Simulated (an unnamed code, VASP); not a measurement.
One calculation of AgI, two programs

File POSCAR:

```
AgI
1.0
    0.0000000000      3.2885749246      3.2885749246
    3.2885749246      0.0000000000      3.2885749246
    3.2885749246      3.2885749246      0.0000000000
Ag I
1 1
Direct
    0.0000000000      0.0000000000      0.0000000000
    0.2500000000      0.2500000000      0.2500000000
```

Contents of INCAR.step1:

```
SYSTEM = AgI
PREC = Accurate
ENCUT = 400
EDIFF = 1E-5
ISMEAR = 0
SIGMA = 0.01
LREAL = .FALSE.
LASPH = .TRUE.
NELM = 120
ALGO = Normal
ISIF = 2
LWAVE = .TRUE.
LCHARG = .FALSE.
GGA = PE
NBANDS = 16
GGA_COMPAT = .FALSE.
```

The input INCAR.step2:

```
SYSTEM = AgI
PREC = Accurate
ENCUT = 400
EDIFF = 1E-6
ISMEAR = 0
SIGMA = 0.01
LREAL = .FALSE.
LASPH = .TRUE.
NELM = 120
ALGO = Normal
ISIF = 2
LWAVE = .FALSE.
LCHARG = .FALSE.
GGA = PE
LHFCALC = .TRUE.
AEXX = 0.05
HFSCREEN = 0.5
PRECFOCK = Normal
ISTART = 1
NBANDS = 16
GGA_COMPAT = .FALSE.
```

File KPOINTS:

```
Automatic mesh
0
G
  4 4 4
  0 0 0
```

Input for the unnamed code:

```yaml
crystal:
  lattice:
    - [0.0, 3.2885749246, 3.2885749246]
    - [3.2885749246, 0.0, 3.2885749246]
    - [3.2885749246, 3.2885749246, 0.0]
  atoms:
    - { symbol: Ag, position: [0.0, 0.0, 0.0] }
    - { symbol: I, position: [0.25, 0.25, 0.25] }
kpoints:
  mp_grid: { grid: [4, 4, 4] }
hamiltonian:
  xc: { exchange: pbe, correlation: pbe, exx: { coeff: 0.05, omega: 0.5 } }
scf:
  occupations: { method: fixed }
  n_extra_bands: 4
output:
  forces: true
  stress: true
  eigenvalues: true
```

Alike in both runs: task single point; functional PBE-based screened hybrid with a share of 0.05 of exact exchange and HFSCREEN = 0.5; k mesh 4 × 4 × 4; no spin polarisation.

|  | VASP | unnamed code |
| --- | --- | --- |
| version | VASP 6.6.1 | unnamed code |
| potentials or method | VASP PAW PBE potentials, release 64 (Ag, I) | plane waves |
| plane-wave cutoff (eV) | 400 | 420 |
| occupations | gaussian, width 0.01 eV | fixed |
| valence electrons in the cell | 18 | 36 |

VASP gave:

* gap on the k mesh at the Fermi level (eV): 1.47
* pressure (GPa): 0.6

Task: Which values does the unnamed code return?

Result: gap on the k mesh at the Fermi level (eV): 1.47; pressure (GPa): 0.8.

VASP's potentials were made for PBE, not for PBE-based screened hybrid. VASP's potentials hold 18 valence electrons a cell and the unnamed code's 36, so a difference there can come from the potentials and not from the codes. The unnamed code's warnings: stress exchange threshold loose, stress scf threshold loose.

Spin-orbit coupling is off throughout.

Run times:

|  | unnamed code | VASP |
| --- | --- | --- |
| wall time | 14 s | not given |
| run on | 4 threads | 1 core |
| processor | Arm Neoverse N1 | AMD EPYC 7R13 (Zen 3) |
| launch command | `dft run input.yaml --threads 4 --pin off --max-ram 3686MiB --backend cpu --events-out ev --progress --plain --runs-dir out` | `mpirun -np 1 vasp_std > vasp.out` |

Each time is that of a single run on a shared host, so it is rough. A time includes anything else that the run computed. The unnamed code was a development build. These times show the scale of the cost.
